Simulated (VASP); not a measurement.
# Ba3Te (I4/mmm) in VASP: single point with PBE

Aim: the single point of Ba3Te with PBE.

Program: VASP 6.6.1. These are calculated values, not measurements. Logs are shortened: lines on timing, memory, paths and dates and some standing lists are left out, and cuts for length are marked.

## Step 1: The cell of the first run

The structure is tetragonal, space group I4/mmm (No. 139). Conventional cell: a = 5.260 Å, b = 5.260 Å, c = 12.987 Å, α = 90.00°, β = 90.00°, γ = 90.00°. Within 4.9 Å of Ba (site symmetry 4/mmm) lie 4 Te at 3.72 Å and 8 Ba at 4.18 Å. Within 4.9 Å of Ba (site symmetry -4m2) lie 8 Ba at 3.72 to 4.18 Å and 4 Te at 4.18 Å. Te (site symmetry 4/mmm) has 12 Ba at 3.72 to 4.18 Å within 4.9 Å.

## Step 2: Single point, PBE (Mg replaced by Ba, lengths x 1.237, strained)

Input file INCAR:

```
SYSTEM = Ba3Te
ALGO = Normal
EDIFF = 1E-6
ENCUT = 500
GGA = PE
GGA_COMPAT = .FALSE.
ISIF = 2
ISMEAR = 0
LASPH = .TRUE.
LCHARG = .FALSE.
LREAL = .FALSE.
LWAVE = .FALSE.
NBANDS = 26
NELM = 120
PREC = Accurate
SIGMA = 0.1
```

Input file KPOINTS:

```
k-points
0
G
  6 6 6
  0 0 0
```

Input file POSCAR:

```
Ba3Te
1.0
   -2.6297632962      2.6297632962      6.4933873005
    2.6297632962     -2.6297632962      6.4933873005
    2.6297632962      2.6297632962     -6.4933873005
Ba Te
3 1
Direct
    0.5000000000      0.5000000000      0.0000000000
    0.7500000000      0.2500000000      0.5000000000
    0.2500000000      0.7500000000      0.5000000000
    0.0000000000      0.0000000000      0.0000000000
```

Potentials or basis: VASP PAW PBE potentials, release 64 (Ba_sv, Te).

Command:

```console
$ cat potpaw_PBE.64/Ba_sv/POTCAR potpaw_PBE.64/Te/POTCAR > POTCAR
$ mpirun -np 1 vasp_std > vasp.out
```

OUTCAR:

```text
SYSTEM = Ba3Te
   EDIFF = 1E-6
   ENCUT = 500
   GGA = PE
   ISIF = 2
   ISMEAR = 0
   LASPH = .TRUE.
   LREAL = .FALSE.
   NELM = 120
   PREC = Accurate

 ion  position               nearest neighbor table
   1  0.500  0.500  0.000-   4 3.72   4 3.72   4 3.72   4 3.72   3 4.18   2 4.18   3 4.18   2 4.18
                             3 4.18   3 4.18   2 4.18   2 4.18
   2  0.750  0.250  0.500-   3 3.72   3 3.72   3 3.72   3 3.72   4 4.18   1 4.18   4 4.18   4 4.18
                             1 4.18   1 4.18   4 4.18   1 4.18
   3  0.250  0.750  0.500-   2 3.72   2 3.72   2 3.72   2 3.72   4 4.18   1 4.18   4 4.18   1 4.18
                             4 4.18   4 4.18   1 4.18   1 4.18
   4  0.000  0.000  0.000-   1 3.72   1 3.72   1 3.72   1 3.72   3 4.18   2 4.18   3 4.18   3 4.18
                             2 4.18   2 4.18   3 4.18   2 4.18

  LATTYP: Found a body centered tetragonal cell.
 ALAT       =     5.2595265924
 C/A-ratio  =     2.4691907861

  Lattice vectors:

 A1 = (  -2.6297632962,   2.6297632962,   6.4933873005)
 A2 = (   2.6297632962,  -2.6297632962,   6.4933873005)
 A3 = (   2.6297632962,   2.6297632962,  -6.4933873005)

Analysis of symmetry for initial positions (statically):
=====================================================================
 Subroutine PRICEL returns:
 Original cell was already a primitive cell.

 Routine SETGRP: Setting up the symmetry group for a
 body centered tetragonal supercell.

 Subroutine GETGRP returns: Found 16 space group operations
 (whereof 16 operations were pure point group operations)
 out of a pool of 16 trial point group operations.

The static configuration has the point symmetry D_4h.

Analysis of symmetry for dynamics (positions and initial velocities):
=====================================================================
 Subroutine PRICEL returns:
 Original cell was already a primitive cell.

 Routine SETGRP: Setting up the symmetry group for a
 body centered tetragonal supercell.

 Subroutine GETGRP returns: Found 16 space group operations
 (whereof 16 operations were pure point group operations)
 out of a pool of 16 trial point group operations.

The dynamic configuration has the point symmetry D_4h.

 Subroutine INISYM returns: Found 16 space group operations
 (whereof 16 operations are pure point group operations),
 and found     1 'primitive' translations

----------------------------------------------------------------------------------------

                                     Primitive cell

  volume of cell :     179.6241

  direct lattice vectors                    reciprocal lattice vectors
    -2.629763296  2.629763296  6.493387301     0.000000000  0.190131181  0.077001413
     2.629763296 -2.629763296  6.493387301     0.190131181  0.000000000  0.077001413
     2.629763296  2.629763296 -6.493387301     0.190131181  0.190131181  0.000000000

  length of vectors
     7.483006657  7.483006657  7.483006657     0.205131869  0.205131869  0.268886094

  position of ions in fractional coordinates (direct lattice)
     0.500000000  0.500000000  0.000000000
     0.750000000  0.250000000  0.500000000
     0.250000000  0.750000000  0.500000000
     0.000000000  0.000000000  0.000000000

  ion indices of the primitive-cell ions
   primitive index   ion index
                 1           1
                 2           2
                 3           3
                 4           4

----------------------------------------------------------------------------------------

 KPOINTS: k-points

Automatic generation of k-mesh.
 Grid dimensions read from file:
 generate k-points for:    6    6    6

 Generating k-lattice:

  Cartesian coordinates                     Fractional coordinates (reciprocal lattice)
     0.000000000  0.031688530  0.012833569     0.166666667  0.000000000 -0.000000000
     0.031688530  0.000000000  0.012833569     0.000000000  0.166666667 -0.000000000
     0.031688530  0.031688530  0.000000000     0.000000000  0.000000000  0.166666667

  Length of vectors
     0.034188645  0.034188645  0.044814349

  Shift w.r.t. Gamma in fractional coordinates (k-lattice)
     0.000000000  0.000000000  0.000000000

 Subroutine IBZKPT returns following result:
 ===========================================

 Found     30 irreducible k-points:

 Following reciprocal coordinates:
            Coordinates               Weight
  0.000000  0.000000  0.000000      1.000000
  0.166667 -0.000000  0.000000      8.000000
  0.333333  0.000000 -0.000000      8.000000
  0.500000 -0.000000  0.000000      4.000000
  0.166667  0.166667  0.000000      8.000000
  0.333333  0.166667  0.000000     16.000000
[... 16 lines left out ...]
 -0.333333 -0.333333  0.166667      8.000000
 -0.166667 -0.333333  0.166667      8.000000
 [... further k-points ...]
   k-points           NKPTS =     30   k-points in BZ     NKDIM =     30   number of bands    NBANDS=     26
   number of dos      NEDOS =    301   number of ions     NIONS =      4
   total plane-waves  NPLWV = 175616
   dimension x,y,z NGX =    56 NGY =   56 NGZ =   56
   dimension x,y,z NGXF=   112 NGYF=  112 NGZF=  112
   ions per type =               3   1
   NGX,Y,Z   is equivalent  to a cutoff of  12.44, 12.44, 12.44 a.u.
   NGXF,Y,Z  is equivalent  to a cutoff of  24.88, 24.88, 24.88 a.u.
 SYSTEM =  Ba3Te
   PREC   = accura    normal or accurate (medium, high low for compatibility)
   ISTART =      0    job   : 0-new  1-cont  2-samecut
   ICHARG =      2    charge: 1-file 2-atom 10-const
   ISPIN  =      1    spin polarized calculation?
   LNONCOLLINEAR =      F non collinear calculations
   LSORBIT =      F    spin-orbit coupling
   LASPH  =      T    aspherical Exc in radial PAW
   ENCUT  =  500.0 eV  36.75 Ry    6.06 a.u.  13.64 13.64 13.64*2*pi/ulx,y,z
   NELM   =    120;   NELMIN=  2; NELMDL= -5     # of ELM steps
   EDIFF  = 0.1E-05   stopping-criterion for ELM
   LREAL  =      F    real-space projection
   EDIFFG = 0.1E-04   stopping-criterion for IOM
   NSW    =      0    number of steps for IOM
   IBRION =     -1    ionic relax: 0-MD 1-quasi-New 2-CG
   NFREE  =      0    steps in history (QN), initial steepest desc. (CG)
   ISIF   =      2    stress and relaxation
   ISYM   =      2    0-nonsym 1-usesym 2-fastsym
   POTIM  = 0.5000    time-step for ionic-motion
   TEBEG  =    0.0;   TEEND  =   0.0 temperature during run
   PSTRESS=    0.0 pullay stress
   NELECT =      36.0000    total number of electrons
   NUPDOWN=      -1.0000    fix difference up-down
   EMIN   =  10.00;   EMAX   =-10.00  energy-range for DOS
   EFERMI =   0.00;   METHOD = LEGACY
   ISMEAR =     0;   SIGMA  =   0.10  broadening in eV -4-tet -1-fermi 0-gaus
   EFERMI_NEDOS =   21; number of points for ismear=-14 and -15
   IALGO  =     38    algorithm
   IMIX   =      4    mixing-type and parameters
     AMIX     =   0.40;   BMIX     =  1.00
     AMIX_MAG =   1.60;   BMIX_MAG =  1.00
  volume/ion in A,a.u.               =      44.91       303.04
  Fermi-wavevector in a.u.,A,eV,Ry     =   0.958048  1.810449 12.488200  0.917857
  Thomas-Fermi vector in A             =   2.087121
   LORBIT       =      0    0 simple, 1 ext, 2 COOP (PROOUT), +10 PAW based schemes
   GGA     = PE    functional components
   LHFCALC =     F    Hartree Fock is set to
   AEXX    =    0.0000 exact exchange contribution
   IVDW    =     0    specifies the selected vdW correction
   LEPSILON=     F    determine dielectric tensor
   LRPA    =     F    only Hartree local field effects (RPA)
 non-spin polarized calculation
 Gauss-broadening in eV      SIGMA  =   0.10
  energy-cutoff  :      500.00
  volume of cell :      179.62
 maximum number of plane-waves:      4604
 NGX is ok and might be reduce to    56

 number of electron      35.9999999 magnetization

 Free energy of the ion-electron system (eV)
  ---------------------------------------------------
  ext. energy  EPLUGINS =         0.00000000
  ---------------------------------------------------
  free energy    TOTEN  =       -11.00896402 eV

  energy without entropy =      -10.98596979  energy(sigma->0) =      -10.99746690

 E-fermi :   3.6799     XC(G=0):  -8.3892

 val. band max:        3.6757460296   @ k =   0.5000   0.5000   0.5000
 cond. band min:       3.6832758146   @ k =   0.3333   0.3333   0.1667
 fundamental gap:      0.0075297850
 Fermi energy:         3.6798833208

 k-point     1 :       0.0000    0.0000    0.0000
  band No.  band energies     occupation
      1     -25.3617      2.00000
      2     -25.1486      2.00000
      3     -25.1236      2.00000
      4     -10.9339      2.00000
      5     -10.9339      2.00000
      6     -10.8945      2.00000
[... 18 lines left out ...]
     25       5.1782      0.00000
     26       5.8494      0.00000

 k-point     2 :       0.1667   -0.0000    0.0000
  band No.  band energies     occupation
      1     -25.3454      2.00000
      2     -25.1494      2.00000
      3     -25.1389      2.00000
      4     -10.9177      2.00000
      5     -10.8789      2.00000
      6     -10.8307      2.00000
[... 18 lines left out ...]
     25       5.5319      0.00000
     26       6.3319      0.00000

 k-point     3 :       0.3333    0.0000   -0.0000
  band No.  band energies     occupation
      1     -25.3011      2.00000
      2     -25.1820      2.00000
      3     -25.1503      2.00000
      4     -10.8173      2.00000
      5     -10.7506      2.00000
      6     -10.7262      2.00000
[... 572 lines left out ...]
 k-point    23 :      -0.3333   -0.3333    0.1667
  band No.  band energies     occupation
      1     -25.3258      2.00000
      2     -25.1555      2.00000
      3     -25.1522      2.00000
      4     -11.0072      2.00000
      5     -10.7650      2.00000
      6     -10.7247      2.00000
[... 18 lines left out ...]
     25       5.9453      0.00000
     26       6.4121      0.00000

 k-point    24 :      -0.1667   -0.3333    0.1667
  band No.  band energies     occupation
      1     -25.3416      2.00000
      2     -25.1537      2.00000
      3     -25.1387      2.00000
      4     -10.9100      2.00000
      5     -10.8940      2.00000
      6     -10.8046      2.00000
[... 18 lines left out ...]
     25       5.8859      0.00000
     26       6.5556      0.00000

 [... further k-points ...]

------------------------ aborting loop because EDIFF is reached ----------------------------------------

  FORCE on cell =-STRESS in cart. coord.  units (eV):
  Direction    XX          YY          ZZ          XY          YZ          ZX
  --------------------------------------------------------------------------------------
  -------------------------------------------------------------------------------------
  Total        0.8703130      0.8703130      0.1642097      0.0000000     -0.0000000     -0.0000000
  in kB        7.7628544      7.7628544      1.4646867      0.0000000     -0.0000000     -0.0000000
  external PRESSURE =       5.6634652 kB  Pullay stress =       0.0000000 kB

 VOLUME and BASIS-vectors are now :
 -----------------------------------------------------------------------------
  energy-cutoff  :      500.00
  volume of cell :      179.62
      direct lattice vectors                 reciprocal lattice vectors
    -2.629763296  2.629763296  6.493387301     0.000000000  0.190131181  0.077001413
     2.629763296 -2.629763296  6.493387301     0.190131181  0.000000000  0.077001413
     2.629763296  2.629763296 -6.493387301     0.190131181  0.190131181  0.000000000

 POSITION                                       TOTAL-FORCE (eV/Angst)
 -----------------------------------------------------------------------------------
      0.00000      0.00000      6.49339         0.000000     -0.000000      0.000000
      0.00000      2.62976      3.24669         0.000000      0.000000      0.000000
      2.62976      0.00000      3.24669        -0.000000     -0.000000     -0.000000
      0.00000      0.00000      0.00000         0.000000     -0.000000      0.000000
 -----------------------------------------------------------------------------------
    total drift:                               -0.000000     -0.000000      0.000000

  FREE ENERGIE OF THE ION-ELECTRON SYSTEM (eV)
  ---------------------------------------------------
  free  energy   TOTEN  =       -11.0089640210 eV

  energy  without entropy=      -10.9859697865  energy(sigma->0) =      -10.99746690
```

It took 3.4 min on 1 thread of Intel Xeon Platinum 8259CL at 2.50GHz (Skylake/Cascade Lake), shared host; peak memory 0.47 GiB.

Results:

| Property | Result |
| --- | --- |
| Free energy | -11.0090 eV |
| Pressure | 0.6 GPa |
| Band gap on the k mesh | zero (bands 18 and 19 overlap by 0.85 eV) |

Stress tensor (GPa, compression positive):
```
0.78 0.00 0.00
0.00 0.78 0.00
0.00 0.00 0.15
```

Caveat: the cell differs from its parent crystal (Mg replaced by Ba, lengths x 1.237, strained); spin-orbit coupling is left out, which moves the levels of the heavy elements.
